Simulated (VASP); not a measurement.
# Cr (P6_3/mmc) in VASP: single point with BLYP

Aim: the single point of Cr with BLYP.

Everything below comes from runs of VASP 6.6.1. Logs are shortened: lines on timing, memory, paths and dates and some standing lists are left out, and cuts for length are marked.

### 1 The cell of the first run

It takes space group P6_3/mmc (No. 194, hexagonal). Conventional cell: a = 2.504 Å, b = 2.504 Å, c = 4.538 Å, α = 90.00°, β = 90.00°, γ = 120.00°. Within 3.3 Å of Cr (site symmetry -6m2) lie 12 Cr at 2.50 to 2.69 Å.

This isn't the form of Cr at room conditions, which is bcc.

### 2 Single point, BLYP, collinear spin, ferromagnetic start

The input, INCAR:

```
SYSTEM = Cr
AGGAC = 1.0
AGGAX = 1.0
ALDAC = 0.0
ALDAX = 1.0
ALGO = Normal
EDIFF = 1E-6
ENCUT = 520
GGA = B5
ISIF = 2
ISMEAR = -1
ISPIN = 2
LASPH = .TRUE.
LCHARG = .FALSE.
LMAXMIX = 4
LORBIT = 11
LREAL = .FALSE.
LWAVE = .FALSE.
MAGMOM = 1.5 1.5
NBANDS = 23
NELM = 150
PREC = Accurate
SIGMA = 0.05
```

The input, KPOINTS:

```
k-points
0
G
  24 24 12
  0 0 0
```

The input, POSCAR:

```
Cr
1.0
    2.5041702608      0.0000000000      0.0000000000
   -1.2520851304      2.1686750613      0.0000000000
    0.0000000000      0.0000000000      4.5378948084
Cr
2
Direct
    0.3333333333      0.6666666667      0.2500000000
    0.6666666667      0.3333333333      0.7500000000
```

Potentials or basis: VASP PAW PBE potentials, release 64 (Cr_pv).

Launch:

```console
cat potpaw_PBE.64/Cr_pv/POTCAR > POTCAR
mpirun -np 1 vasp_std > vasp.out
```

OUTCAR:

```text
SYSTEM = Cr
   EDIFF = 1E-6
   ENCUT = 520
   GGA = B5
   ISIF = 2
   ISMEAR = -1
   ISPIN = 2
   LASPH = .TRUE.
   LORBIT = 11
   LREAL = .FALSE.
   NELM = 150
   PREC = Accurate

 ion  position               nearest neighbor table
   1  0.333  0.667  0.250-   2 2.69   2 2.69   2 2.69   2 2.69   2 2.69   2 2.69
   2  0.667  0.333  0.750-   1 2.69   1 2.69   1 2.69   1 2.69   1 2.69   1 2.69

  LATTYP: Found a hexagonal cell.
 ALAT       =     2.5041702608
 C/A-ratio  =     1.8121350930

  Lattice vectors:

 A1 = (   2.5041702608,   0.0000000000,   0.0000000000)
 A2 = (  -1.2520851304,   2.1686750613,   0.0000000000)
 A3 = (   0.0000000000,   0.0000000000,   4.5378948084)

Analysis of symmetry for initial positions (statically):
=====================================================================
 Subroutine PRICEL returns:
 Original cell was already a primitive cell.

 Routine SETGRP: Setting up the symmetry group for a
 hexagonal supercell.

 Subroutine GETGRP returns: Found 24 space group operations
 (whereof 12 operations were pure point group operations)
 out of a pool of 24 trial point group operations.

The static configuration has the point symmetry D_3d.
 The point group associated with its full space group is D_6h.

Analysis of symmetry for dynamics (positions and initial velocities):
=====================================================================
 Subroutine PRICEL returns:
 Original cell was already a primitive cell.

 Routine SETGRP: Setting up the symmetry group for a
 hexagonal supercell.

 Subroutine GETGRP returns: Found 24 space group operations
 (whereof 12 operations were pure point group operations)
 out of a pool of 24 trial point group operations.

The dynamic configuration has the point symmetry D_3d.
 The point group associated with its full space group is D_6h.

Analysis of structural, dynamic, and magnetic symmetry:
=====================================================================
 Subroutine PRICEL returns:
 Original cell was already a primitive cell.

 Routine SETGRP: Setting up the symmetry group for a
 hexagonal supercell.

 Subroutine GETGRP returns: Found 24 space group operations
 (whereof 12 operations were pure point group operations)
 out of a pool of 24 trial point group operations.

The overall configuration has the point symmetry D_3d.
 The point group associated with its full space group is D_6h.

 Subroutine INISYM returns: Found 24 space group operations
 (whereof 12 operations are pure point group operations),
 and found     1 'primitive' translations

----------------------------------------------------------------------------------------

                                     Primitive cell

  volume of cell :      24.6441

  direct lattice vectors                    reciprocal lattice vectors
     2.504170261  0.000000000  0.000000000     0.399333869  0.230555517  0.000000000
    -1.252085130  2.168675061  0.000000000     0.000000000  0.461111034  0.000000000
     0.000000000  0.000000000  4.537894808     0.000000000  0.000000000  0.220366501

  length of vectors
     2.504170261  2.504170261  4.537894808     0.461111034  0.461111034  0.220366501

  position of ions in fractional coordinates (direct lattice)
     0.333333333  0.666666667  0.250000000
     0.666666667  0.333333333  0.750000000

  ion indices of the primitive-cell ions
   primitive index   ion index
                 1           1
                 2           2

----------------------------------------------------------------------------------------

 KPOINTS: k-points

Automatic generation of k-mesh.
 Grid dimensions read from file:
 generate k-points for:   24   24   12

 Generating k-lattice:

  Cartesian coordinates                     Fractional coordinates (reciprocal lattice)
     0.016638911  0.009606480  0.000000000     0.041666667  0.000000000  0.000000000
     0.000000000  0.019212960  0.000000000     0.000000000  0.041666667  0.000000000
     0.000000000  0.000000000  0.018363875     0.000000000  0.000000000  0.083333333

  Length of vectors
     0.019212960  0.019212960  0.018363875

  Shift w.r.t. Gamma in fractional coordinates (k-lattice)
     0.000000000  0.000000000  0.000000000

 Subroutine IBZKPT returns following result:
 ===========================================

 Found    427 irreducible k-points:

 Following reciprocal coordinates:
            Coordinates               Weight
  0.000000  0.000000  0.000000      1.000000
  0.041667 -0.000000  0.000000      6.000000
  0.083333 -0.000000  0.000000      6.000000
  0.125000 -0.000000  0.000000      6.000000
  0.166667 -0.000000  0.000000      6.000000
  0.208333 -0.000000  0.000000      6.000000
[... 16 lines left out ...]
  0.416667  0.041667  0.000000     12.000000
  0.458333  0.041667  0.000000     12.000000
 [... further k-points ...]
   k-points           NKPTS =    427   k-points in BZ     NKDIM =    427   number of bands    NBANDS=     23
   number of dos      NEDOS =    301   number of ions     NIONS =      2
   total plane-waves  NPLWV =  14400
   dimension x,y,z NGX =    20 NGY =   20 NGZ =   36
   dimension x,y,z NGXF=    40 NGYF=   40 NGZF=   72
   ions per type =               2
   NGX,Y,Z   is equivalent  to a cutoff of  13.28, 13.28, 13.19 a.u.
   NGXF,Y,Z  is equivalent  to a cutoff of  26.56, 26.56, 26.38 a.u.
 SYSTEM =  Cr
   PREC   = accura    normal or accurate (medium, high low for compatibility)
   ISTART =      0    job   : 0-new  1-cont  2-samecut
   ICHARG =      2    charge: 1-file 2-atom 10-const
   ISPIN  =      2    spin polarized calculation?
   LNONCOLLINEAR =      F non collinear calculations
   LSORBIT =      F    spin-orbit coupling
   LASPH  =      T    aspherical Exc in radial PAW
   ENCUT  =  520.0 eV  38.22 Ry    6.18 a.u.   4.66  4.66  8.44*2*pi/ulx,y,z
   NELM   =    150;   NELMIN=  2; NELMDL= -5     # of ELM steps
   EDIFF  = 0.1E-05   stopping-criterion for ELM
   LREAL  =      F    real-space projection
   EDIFFG = 0.1E-04   stopping-criterion for IOM
   NSW    =      0    number of steps for IOM
   IBRION =     -1    ionic relax: 0-MD 1-quasi-New 2-CG
   NFREE  =      0    steps in history (QN), initial steepest desc. (CG)
   ISIF   =      2    stress and relaxation
   ISYM   =      2    0-nonsym 1-usesym 2-fastsym
   POTIM  = 0.5000    time-step for ionic-motion
   TEBEG  =    0.0;   TEEND  =   0.0 temperature during run
   PSTRESS=    0.0 pullay stress
   NELECT =      24.0000    total number of electrons
   NUPDOWN=      -1.0000    fix difference up-down
   EMIN   =  10.00;   EMAX   =-10.00  energy-range for DOS
   EFERMI =   0.00;   METHOD = LEGACY
   ISMEAR =    -1;   SIGMA  =   0.05  broadening in eV -4-tet -1-fermi 0-gaus
   EFERMI_NEDOS =   21; number of points for ismear=-14 and -15
   IALGO  =     38    algorithm
   IMIX   =      4    mixing-type and parameters
     AMIX     =   0.40;   BMIX     =  1.00
     AMIX_MAG =   1.60;   BMIX_MAG =  1.00
  volume/ion in A,a.u.               =      12.32        83.15
  Fermi-wavevector in a.u.,A,eV,Ry     =   1.622710  3.066478 35.826707  2.633189
  Thomas-Fermi vector in A             =   2.716279
   LORBIT       =     11    0 simple, 1 ext, 2 COOP (PROOUT), +10 PAW based schemes
   GGA     = B5    functional components
   LHFCALC =     F    Hartree Fock is set to
   AEXX    =    0.0000 exact exchange contribution
   IVDW    =     0    specifies the selected vdW correction
   LEPSILON=     F    determine dielectric tensor
   LRPA    =     F    only Hartree local field effects (RPA)
 spin polarized calculation
  energy-cutoff  :      520.00
  volume of cell :       24.64
 maximum number of plane-waves:       681
 NGX is ok and might be reduce to    20

 number of electron      23.9999991 magnetization      -0.0008593

 number of electron      23.9999991 magnetization       0.0000443

 Free energy of the ion-electron system (eV)
  ---------------------------------------------------
  ext. energy  EPLUGINS =         0.00000000
  ---------------------------------------------------
  free energy    TOTEN  =       -15.91526287 eV

  energy without entropy =      -15.88846421  energy(sigma->0) =      -15.90186354

 E-fermi :  10.4139     XC(G=0): -12.7064

 val. band max:       10.4133893456   @ k =   0.4167  -0.0000   0.0833
 cond. band min:      10.4154619948   @ k =   0.3750   0.1667   0.3333
 fundamental gap:      0.0020726493
 Fermi energy:        10.4138984416

 spin component 1

 k-point     1 :       0.0000    0.0000    0.0000
  band No.  band energies     occupation
      1     -32.7000      1.00000
      2     -32.1222      1.00000
      3     -31.9225      1.00000
      4     -31.9225      1.00000
      5     -31.8690      1.00000
      6     -31.8690      1.00000
[... 15 lines left out ...]
     22      29.9586      0.00000
     23      30.7154      0.00000
[... 575 lines left out ...]
      1     -32.7142      1.00000
      2     -32.6348      1.00000
      3     -32.3818      1.00000
      4     -32.1998      1.00000
      5     -32.1342      1.00000
      6     -32.0362      1.00000
[... 15 lines left out ...]
     22      21.7016      0.00000
     23      23.8949      0.00000

 [... further k-points ...]

 spin component 2

 k-point     1 :       0.0000    0.0000    0.0000
  band No.  band energies     occupation
      1     -32.7000      1.00000
      2     -32.1222      1.00000
      3     -31.9225      1.00000
      4     -31.9225      1.00000
      5     -31.8690      1.00000
      6     -31.8690      1.00000
[... 15 lines left out ...]
     22      29.9586      0.00000
     23      30.7155      0.00000
[... 575 lines left out ...]
      1     -32.7142      1.00000
      2     -32.6348      1.00000
      3     -32.3818      1.00000
      4     -32.1998      1.00000
      5     -32.1342      1.00000
      6     -32.0362      1.00000
[... 15 lines left out ...]
     22      21.7016      0.00000
     23      23.8950      0.00000

 [... further k-points ...]
[... 5 lines left out ...]
  --------------------------------------------------------------------------------------
  -------------------------------------------------------------------------------------
  Total       -0.0310699     -0.0310699     -0.0157477     -0.0000000      0.0000000      0.0000000
  in kB       -2.0199339     -2.0199339     -1.0237980     -0.0000000      0.0000000      0.0000000
  external PRESSURE =      -1.6878886 kB  Pullay stress =       0.0000000 kB

 VOLUME and BASIS-vectors are now :
 -----------------------------------------------------------------------------
  energy-cutoff  :      520.00
  volume of cell :       24.64
      direct lattice vectors                 reciprocal lattice vectors
     2.504170261  0.000000000  0.000000000     0.399333869  0.230555517  0.000000000
    -1.252085130  2.168675061  0.000000000     0.000000000  0.461111034  0.000000000
     0.000000000  0.000000000  4.537894808     0.000000000  0.000000000  0.220366501

 POSITION                                       TOTAL-FORCE (eV/Angst)
 -----------------------------------------------------------------------------------
     -0.00000      1.44578      1.13447         0.000000      0.000000      0.000000
      1.25209      0.72289      3.40342        -0.000000     -0.000000      0.000000
 -----------------------------------------------------------------------------------
    total drift:                               -0.000000      0.000000     -0.000000

  FREE ENERGIE OF THE ION-ELECTRON SYSTEM (eV)
  ---------------------------------------------------
  free  energy   TOTEN  =       -15.9152628668 eV

  energy  without entropy=      -15.8884642105  energy(sigma->0) =      -15.90186354

 total charge

# of ion       s       p       d       tot
------------------------------------------
    1        0.398   6.343   4.236  10.977
    2        0.398   6.343   4.236  10.977
--------------------------------------------------
tot          0.795  12.686   8.472  21.954

 magnetization (x)

# of ion       s       p       d       tot
------------------------------------------
    1       -0.000  -0.000   0.000   0.000
    2       -0.000  -0.000   0.000   0.000
--------------------------------------------------
tot         -0.000  -0.000   0.000   0.000
```

Run time: 3.4 min. Hardware: 1 thread of Intel Xeon 6975P-C (Granite Rapids), shared host; peak memory 0.4 GiB.

Results:

* Free energy: -15.9153 eV
* Pressure: -0.2 GPa
* Band gap on the k mesh: zero (filled and empty bands overlap)
* Net moment: 0.00 μB per cell
* Valence electrons inside the program's atomic spheres: Cr 10.98

Stress tensor (GPa, compression positive):
```
-0.20  0.00  0.00
 0.00 -0.20  0.00
 0.00  0.00 -0.10
```

Caveat: an empty level that is flat over the whole mesh can mark a ghost state of the potentials, or a narrow d or f band; the moments typed at the start vanished in this run; the PAW data sets were made with another functional, which shifts forces and pressure a little.
